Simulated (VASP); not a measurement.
# Mg3HO3 in VASP: single point with PBE

Aim: the single point of Mg3HO3 with PBE.

Program: VASP 6.6.1. These are calculated values, not measurements. Logs are shortened: lines on timing, memory, paths and dates and some standing lists are left out, and cuts for length are marked.

## 1. The cell of the first run

The cell holds a slab with vacuum, 7 atoms: a = 2.978 Å, b = 2.978 Å, c = 18.000 Å, α = 90.00°, β = 90.00°, γ = 90.00°.

## 2. Single point, PBE, collinear spin

INCAR

```
  PREC = Accurate
  ENCUT = 520
  EDIFF = 1E-6
  ISMEAR = -1
  SIGMA = 0.05
  LREAL = F
  LASPH = T
  NELM = 200
  ALGO = Normal
  ISIF = 2
  LWAVE = F
  LCHARG = F
  ISPIN = 2
  MAGMOM = 0 0 0 0 0 0 1
  LORBIT = 11
  GGA = PE
  NBANDS = 26
  GGA_COMPAT = F
  NELMDL = -8
```

KPOINTS

```
regular mesh
0
Gamma
  4 4 1
```

POSCAR

```
Mg3HO3
1.0
    2.9780000000      0.0000000000      0.0000000000
    0.0000000000      2.9780000000      0.0000000000
    0.0000000000      0.0000000000     18.0000000000
Mg O H
3 3 1
Direct
    0.0000000000      0.0000000000      0.2330000000
    0.5000000000      0.5000000000      0.3500000000
    0.0000000000      0.0000000000      0.4670000000
    0.5000000000      0.5000000000      0.2330000000
    0.0000000000      0.0000000000      0.3500000000
    0.5000000000      0.5000000000      0.4670000000
    0.0000000000      0.0000000000      0.6336666667
```

Potentials or basis: VASP PAW PBE potentials, release 64 (Mg, O, H).

Command:

```
$ cat potpaw_PBE.64/Mg/POTCAR potpaw_PBE.64/O/POTCAR potpaw_PBE.64/H/POTCAR > POTCAR
$ mpirun -np 1 vasp_std > vasp.out
```

OUTCAR:

```text
PREC = Accurate
   ENCUT = 520
   EDIFF = 1E-6
   ISMEAR = -1
   LREAL = F
   LASPH = T
   NELM = 200
   ISIF = 2
   ISPIN = 2
   LORBIT = 11
   GGA = PE
   NELMDL = -8

 ion  position               nearest neighbor table
   1  0.000  0.000  0.233-   4 2.11   4 2.11   4 2.11   4 2.11   5 2.11   2 2.98   2 2.98   2 2.98
                             2 2.98
   2  0.500  0.500  0.350-   5 2.11   5 2.11   5 2.11   5 2.11   6 2.11   4 2.11   3 2.98   3 2.98
                             3 2.98   3 2.98   1 2.98   1 2.98   1 2.98   1 2.98
   3  0.000  0.000  0.467-   6 2.11   6 2.11   6 2.11   6 2.11   5 2.11   2 2.98   2 2.98   2 2.98
                             2 2.98
   4  0.500  0.500  0.233-   1 2.11   1 2.11   1 2.11   1 2.11   2 2.11
   5  0.000  0.000  0.350-   2 2.11   2 2.11   2 2.11   2 2.11   3 2.11   1 2.11
   6  0.500  0.500  0.467-   3 2.11   3 2.11   3 2.11   3 2.11   2 2.11
   7  0.000  0.000  0.634-

  LATTYP: Found a simple tetragonal cell.
 ALAT       =     2.9780000000
 C/A-ratio  =     6.0443250504

  Lattice vectors:

 A1 = (   2.9780000000,   0.0000000000,   0.0000000000)
 A2 = (   0.0000000000,   2.9780000000,   0.0000000000)
 A3 = (   0.0000000000,   0.0000000000,  18.0000000000)

Analysis of symmetry for initial positions (statically):
=====================================================================
 Subroutine PRICEL returns:
 Original cell was already a primitive cell.

 Routine SETGRP: Setting up the symmetry group for a
 simple tetragonal supercell.

 Subroutine GETGRP returns: Found  8 space group operations
 (whereof  8 operations were pure point group operations)
 out of a pool of 16 trial point group operations.

The static configuration has the point symmetry C_4v.

Analysis of symmetry for dynamics (positions and initial velocities):
=====================================================================
 Subroutine PRICEL returns:
 Original cell was already a primitive cell.

 Routine SETGRP: Setting up the symmetry group for a
 simple tetragonal supercell.

 Subroutine GETGRP returns: Found  8 space group operations
 (whereof  8 operations were pure point group operations)
 out of a pool of 16 trial point group operations.

The dynamic configuration has the point symmetry C_4v.

Analysis of structural, dynamic, and magnetic symmetry:
=====================================================================
 Subroutine PRICEL returns:
 Original cell was already a primitive cell.

 Routine SETGRP: Setting up the symmetry group for a
 simple tetragonal supercell.

 Subroutine GETGRP returns: Found  8 space group operations
 (whereof  8 operations were pure point group operations)
 out of a pool of 16 trial point group operations.

The overall configuration has the point symmetry C_4v.

 Subroutine INISYM returns: Found  8 space group operations
 (whereof  8 operations are pure point group operations),
 and found     1 'primitive' translations

----------------------------------------------------------------------------------------

                                     Primitive cell

  volume of cell :     159.6327

  direct lattice vectors                    reciprocal lattice vectors
     2.978000000  0.000000000  0.000000000     0.335795836  0.000000000  0.000000000
     0.000000000  2.978000000  0.000000000     0.000000000  0.335795836  0.000000000
     0.000000000  0.000000000 18.000000000     0.000000000  0.000000000  0.055555556

  length of vectors
     2.978000000  2.978000000 18.000000000     0.335795836  0.335795836  0.055555556

  position of ions in fractional coordinates (direct lattice)
     0.000000000  0.000000000  0.233000000
     0.500000000  0.500000000  0.350000000
     0.000000000  0.000000000  0.467000000
     0.500000000  0.500000000  0.233000000
     0.000000000  0.000000000  0.350000000
     0.500000000  0.500000000  0.467000000
     0.000000000  0.000000000  0.633666667

  ion indices of the primitive-cell ions
   primitive index   ion index
                 1           1
                 2           2
                 3           3
[... 36 lines left out ...]
  0.250000  0.250000  0.000000      4.000000
  0.500000  0.250000  0.000000      4.000000
  0.500000  0.500000  0.000000      1.000000
   k-points           NKPTS =      6   k-points in BZ     NKDIM =      6   number of bands    NBANDS=     26
   number of dos      NEDOS =    301   number of ions     NIONS =      7
   total plane-waves  NPLWV =  80640
   dimension x,y,z NGX =    24 NGY =   24 NGZ =  140
   dimension x,y,z NGXF=    48 NGYF=   48 NGZF=  280
   ions per type =               3   3   1
   NGX,Y,Z   is equivalent  to a cutoff of  13.40, 13.40, 12.93 a.u.
   NGXF,Y,Z  is equivalent  to a cutoff of  26.80, 26.80, 25.86 a.u.
 SYSTEM =  unknown system
   PREC   = accura    normal or accurate (medium, high low for compatibility)
   ISTART =      0    job   : 0-new  1-cont  2-samecut
   ICHARG =      2    charge: 1-file 2-atom 10-const
   ISPIN  =      2    spin polarized calculation?
   LNONCOLLINEAR =      F non collinear calculations
   LSORBIT =      F    spin-orbit coupling
   LASPH  =      T    aspherical Exc in radial PAW
   ENCUT  =  520.0 eV  38.22 Ry    6.18 a.u.   5.54  5.54 33.47*2*pi/ulx,y,z
   NELM   =    200;   NELMIN=  2; NELMDL= -8     # of ELM steps
   EDIFF  = 0.1E-05   stopping-criterion for ELM
   LREAL  =      F    real-space projection
   EDIFFG = 0.1E-04   stopping-criterion for IOM
   NSW    =      0    number of steps for IOM
   IBRION =     -1    ionic relax: 0-MD 1-quasi-New 2-CG
   NFREE  =      0    steps in history (QN), initial steepest desc. (CG)
   ISIF   =      2    stress and relaxation
   ISYM   =      2    0-nonsym 1-usesym 2-fastsym
   POTIM  = 0.5000    time-step for ionic-motion
   TEBEG  =    0.0;   TEEND  =   0.0 temperature during run
   PSTRESS=    0.0 pullay stress
   NELECT =      25.0000    total number of electrons
   NUPDOWN=      -1.0000    fix difference up-down
   EMIN   =  10.00;   EMAX   =-10.00  energy-range for DOS
   EFERMI =   0.00;   METHOD = LEGACY
   ISMEAR =    -1;   SIGMA  =   0.05  broadening in eV -4-tet -1-fermi 0-gaus
   EFERMI_NEDOS =   21; number of points for ismear=-14 and -15
   IALGO  =     38    algorithm
   IMIX   =      4    mixing-type and parameters
     AMIX     =   0.40;   BMIX     =  1.00
     AMIX_MAG =   1.60;   BMIX_MAG =  1.00
  volume/ion in A,a.u.               =      22.80       153.89
  Fermi-wavevector in a.u.,A,eV,Ry     =   0.882431  1.667553 10.594651  0.778685
  Thomas-Fermi vector in A             =   2.003062
   LORBIT       =     11    0 simple, 1 ext, 2 COOP (PROOUT), +10 PAW based schemes
   GGA     = PE    functional components
   LHFCALC =     F    Hartree Fock is set to
   AEXX    =    0.0000 exact exchange contribution
   IVDW    =     0    specifies the selected vdW correction
   LEPSILON=     F    determine dielectric tensor
   LRPA    =     F    only Hartree local field effects (RPA)
 spin polarized calculation
  energy-cutoff  :      520.00
  volume of cell :      159.63
 maximum number of plane-waves:      4347
 NGX is ok and might be reduce to    24
   NGX = 11   NGY = 11   NGZ = 67

 number of electron      24.9999995 magnetization       0.9999998

 Free energy of the ion-electron system (eV)
  ---------------------------------------------------
  ext. energy  EPLUGINS =         0.00000000
  ---------------------------------------------------
  free energy    TOTEN  =       -35.84051838 eV

  energy without entropy =      -35.84051800  energy(sigma->0) =      -35.84051819

 E-fermi :  -1.2244     XC(G=0):  -5.1890

 val. band max:       -1.9170550940   @ k =   0.0000   0.0000   0.0000
 cond. band min:      -0.6067991480   @ k =   0.0000   0.0000   0.0000
 fundamental gap:      1.3102559460
 Fermi energy:        -1.2243653108

 spin component 1

 k-point     1 :       0.0000    0.0000    0.0000
  band No.  band energies     occupation
      1     -18.7552      1.00000
      2     -18.0450      1.00000
      3     -17.5893      1.00000
      4      -5.8437      1.00000
      5      -5.2120      1.00000
      6      -3.8614      1.00000
[... 151 lines left out ...]
     23       9.4275      0.00000
     24      10.1721      0.00000
 Fermi energy:        -1.2243653108

 spin component 2

 k-point     1 :       0.0000    0.0000    0.0000
  band No.  band energies     occupation
      1     -18.7456      1.00000
      2     -18.0253      1.00000
      3     -17.5740      1.00000
      4      -5.2573      1.00000
      5      -3.9633      1.00000
      6      -2.9059      1.00000
[... 151 lines left out ...]
     23      10.0073      0.00000
     24      10.6703      0.00000
 [bands above 24 left out]

------------------------ aborting loop because EDIFF is reached ----------------------------------------

  FORCE on cell =-STRESS in cart. coord.  units (eV):
  Direction    XX          YY          ZZ          XY          YZ          ZX
  --------------------------------------------------------------------------------------
  -------------------------------------------------------------------------------------
  Total       -2.2237244     -2.2237244      0.7890442      0.0000000      0.0000000     -0.0000000
  in kB      -22.3187391    -22.3187391      7.9193592      0.0000000      0.0000000     -0.0000000
  external PRESSURE =     -12.2393730 kB  Pullay stress =       0.0000000 kB

 VOLUME and BASIS-vectors are now :
 -----------------------------------------------------------------------------
  energy-cutoff  :      520.00
  volume of cell :      159.63
      direct lattice vectors                 reciprocal lattice vectors
     2.978000000  0.000000000  0.000000000     0.335795836  0.000000000  0.000000000
     0.000000000  2.978000000  0.000000000     0.000000000  0.335795836  0.000000000
     0.000000000  0.000000000 18.000000000     0.000000000  0.000000000  0.055555556

 POSITION                                       TOTAL-FORCE (eV/Angst)
 -----------------------------------------------------------------------------------
      0.00000      0.00000      4.19400        -0.000000     -0.000000      0.333583
      1.48900      1.48900      6.30000        -0.000000     -0.000000     -0.000477
      0.00000      0.00000      8.40600        -0.000000     -0.000000     -0.221350
      1.48900      1.48900      4.19400         0.000000      0.000000     -0.571824
      0.00000      0.00000      6.30000        -0.000000     -0.000000     -0.005989
      1.48900      1.48900      8.40600        -0.000000      0.000000      0.515130
      0.00000      0.00000     11.40600        -0.000000     -0.000000     -0.049073
 -----------------------------------------------------------------------------------
    total drift:                                0.000000      0.000000      0.000066

  FREE ENERGIE OF THE ION-ELECTRON SYSTEM (eV)
  ---------------------------------------------------
  free  energy   TOTEN  =       -35.8405183848 eV

  energy  without entropy=      -35.8405179964  energy(sigma->0) =      -35.84051819

 total charge

# of ion       s       p       d       tot
------------------------------------------
    1        0.144   0.158   0.066   0.368
    2        0.150   0.181   0.080   0.411
    3        0.143   0.158   0.066   0.368
    4        1.542   3.509   0.000   5.052
    5        1.542   3.560   0.000   5.102
    6        1.543   3.507   0.000   5.050
    7        0.383   0.000   0.000   0.383
--------------------------------------------------
tot          5.448  11.073   0.212  16.733

 magnetization (x)

# of ion       s       p       d       tot
------------------------------------------
    1        0.000   0.000   0.000   0.000
    2        0.000   0.000   0.000   0.001
    3       -0.001  -0.000   0.000  -0.001
    4        0.000   0.000   0.000   0.000
    5        0.000   0.003   0.000   0.003
    6        0.000   0.025   0.000   0.026
    7        0.379   0.000   0.000   0.379
--------------------------------------------------
tot          0.379   0.028   0.000   0.407
```

Run time: 5.2 min. Hardware: 1 thread of Intel Xeon (Emerald Rapids), shared host; peak memory 0.34 GiB.

Results:

| Quantity | Value |
| --- | --- |
| Free energy | -35.8405 eV |
| Largest force | 0.572 eV/Å |
| Band gap on the k mesh | 1.31 eV |
| Net moment | 1.00 μB per cell |
| Site moments | Mg +0.00, -0.00 (each value once); O +0.00, +0.03 (each value once); H +0.38 μB |
| Valence electrons inside the program's atomic spheres | Mg 0.37, 0.41 (each value once); O 5.05, 5.10 (each value once); H 0.38 |

Forces on the atoms (eV/Å):
```
Mg   0.000  0.000  0.334
Mg   0.000  0.000  0.000
Mg   0.000  0.000 -0.221
O    0.000  0.000 -0.572
O    0.000  0.000 -0.006
O    0.000  0.000  0.515
H    0.000  0.000 -0.049
```

Caveat: the k points lie up to 0.53 Å⁻¹ apart; there is no dipole correction, which matters where the two faces differ.
